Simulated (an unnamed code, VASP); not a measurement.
**ZnO: VASP beside the unnamed code**

```
Zn O
1.0
     3.23523    0.00000    0.00000
    -1.61761    2.80179    0.00000
     0.00000    0.00000    5.21129
Zn O
2 2
Direct
  0.33333 0.66667 0.00118
  0.66667 0.33333 0.50118
  0.33333 0.66667 0.38082
  0.66667 0.33333 0.88082
```

Alike in both runs: functional r2SCAN; k mesh 8 × 8 × 5; occupations gaussian, width 0.02 eV; no spin polarisation.

The unnamed code relaxed the structure, and its values are those at the end. VASP's run is a single point on that final structure, the one shown.

|  | VASP | unnamed code |
| --- | --- | --- |
| version | VASP 6.6.1 | unnamed code |
| potentials or method | VASP PAW PBE potentials, release 64 (Zn, O) | scalar-relativistic, plane waves, PAW |
| plane-wave cutoff (eV) | 520 | 500 |
| valence electrons in the cell | 36 | 36 |

The unnamed code gave:

| Item | Value |
| --- | --- |
| gap on the k mesh at the Fermi level (eV) | 1.24 |
| least direct gap on the mesh (eV) | 1.24 |
| pressure (GPa) | 0.0 |
| rms of the force components (eV/Å) | 0.000 |

**Question.** What did VASP give for the same quantities?

**Answer.** gap on the k mesh at the Fermi level (eV): 1.23; least direct gap on the mesh (eV): 1.23; pressure (GPa): 1.0; rms of the force components (eV/Å): 0.007.

VASP's potentials were made for PBE, not for r2SCAN. The functional is the same, so the differences come from potentials, cutoffs and numerics.

Time and hardware:

|  | VASP | unnamed code |
| --- | --- | --- |
| wall time | not given | 15 s |
| run on | 1 core | 4 threads |
| processor | Intel Xeon Platinum 8259CL (Skylake/Cascade Lake) | Intel Xeon Platinum 8259CL (Skylake/Cascade Lake) |
| launch command | `mpirun -np 1 vasp_std > vasp.out` | `dft run input.yaml --threads 4 --pin off --max-ram 8192MiB --backend cpu --events-out ev --progress --plain --runs-dir out` |

Each run was timed once on a shared host, so it is rough. The unnamed code's time covers its whole relaxation, of 6 steps. The unnamed code was a development build. These times show the scale of the cost.
